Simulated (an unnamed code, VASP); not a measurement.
**Two plane-wave programs on BeTe**

```
Be Te
1.0
     0.00000    2.77741    2.77741
     2.77741    0.00000    2.77741
     2.77741    2.77741    0.00000
Be Te
1 1
Direct
  0.00000 0.00000 0.00000
  0.25000 0.25000 0.25000
```

Alike in both runs: functional LDA; k mesh 8 × 8 × 8; occupations gaussian, width 0.02 eV; no spin polarisation.

The unnamed code relaxed the structure, and its values are those at the end. VASP's run is a single point on that final structure, the one shown.

|  | VASP | unnamed code |
| --- | --- | --- |
| version | VASP 6.6.1 | unnamed code |
| potentials or method | VASP PAW LDA potentials, release 64 (Be, Te), cutoff 600 eV | scalar-relativistic, plane waves, PAW |
| valence electrons in the cell | 8 | 18 |

|  | VASP | unnamed code | unnamed code less VASP |
| --- | --- | --- | --- |
| gap on the k mesh at the Fermi level (eV) | 1.77 | 1.79 | +0.019 |
| least direct gap on the mesh (eV) | 3.55 | 3.59 | +0.037 |
| pressure (GPa) | 0.3 | 0.0 | -0.27 |

LDA's correlation is that of Perdew and Zunger in VASP and of Perdew and Wang (1992) in the unnamed code. VASP's potentials hold 8 valence electrons a cell and the unnamed code's 18, so a difference there can come from the potentials and not from the codes.

Spin-orbit coupling is off throughout.

Run times:

|  | unnamed code | VASP |
| --- | --- | --- |
| wall time | 6 s | not given |
| run on | 4 threads | 1 core |
| processor | Arm Neoverse N1 | Intel Xeon Platinum 8488C (Sapphire Rapids) |
| launch command | `dft run input.yaml --threads 4 --pin off --max-ram 12288MiB --backend cpu --events-out ev --progress --plain --runs-dir out` | `mpirun -np 1 vasp_std > vasp.out` |

Each time is that of a single run on a host shared with other jobs, which can slow it. The unnamed code's time covers its whole relaxation, of 5 steps. The unnamed code was a development build. These times show the scale of the cost.
